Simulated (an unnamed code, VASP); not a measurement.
One calculation of Cu, two programs

```
Cu
1.0
    -1.35605    1.35605    1.37460
     1.35605   -1.35605    1.37460
     1.35605    1.35605   -1.37460
Cu
1
Direct
  0.00000 0.00000 0.00000
```

Alike in both runs: task single point; functional LDA; k mesh 22 × 22 × 22; occupations gaussian, width 0.15 eV; no spin polarisation.

|  | VASP | unnamed code |
| --- | --- | --- |
| version | VASP 6.6.1 | unnamed code |
| potentials or method | VASP PAW LDA potentials, release 64 (Cu) | scalar-relativistic, plane waves, PAW |
| plane-wave cutoff (eV) | 520 | 520 |
| valence electrons in the cell | 11 | 19 |

The unnamed code gave:

- gap on the k mesh at the Fermi level (eV): none
- pressure (GPa): 17.4
- traceless stress, the component that is largest in VASP (GPa): 0.12

Q: Which values does VASP return?

A: gap on the k mesh at the Fermi level (eV): none; pressure (GPa): 18.4; traceless stress, the component that is largest in VASP (GPa): 0.13.

The unnamed code warns that its potentials were made for another functional, while VASP's fit it. LDA's correlation is that of Perdew and Zunger in VASP and of Perdew and Wang (1992) in the unnamed code. A gap of «none» marks a metal or a gap that the smearing closes. VASP's potentials hold 11 valence electrons a cell and the unnamed code's 19, so a difference there can come from the potentials and not from the codes.

Run times:

|  | VASP | unnamed code |
| --- | --- | --- |
| wall time | not given | 2.9 s |
| run on | 1 core | 1 thread |
| processor | Intel Xeon Platinum 8275CL (Skylake/Cascade Lake) | AMD EPYC 9R45 (Zen 5) |
| launch command | `mpirun -np 1 vasp_std > vasp.out` | `dft run input.yaml --threads 1 --pin off --max-ram 2048MiB --backend cpu --events-out ev --progress --plain --runs-dir out` |

Each run was timed once on a shared host, so it is rough. A time includes anything else that the run computed. The unnamed code was a development build.
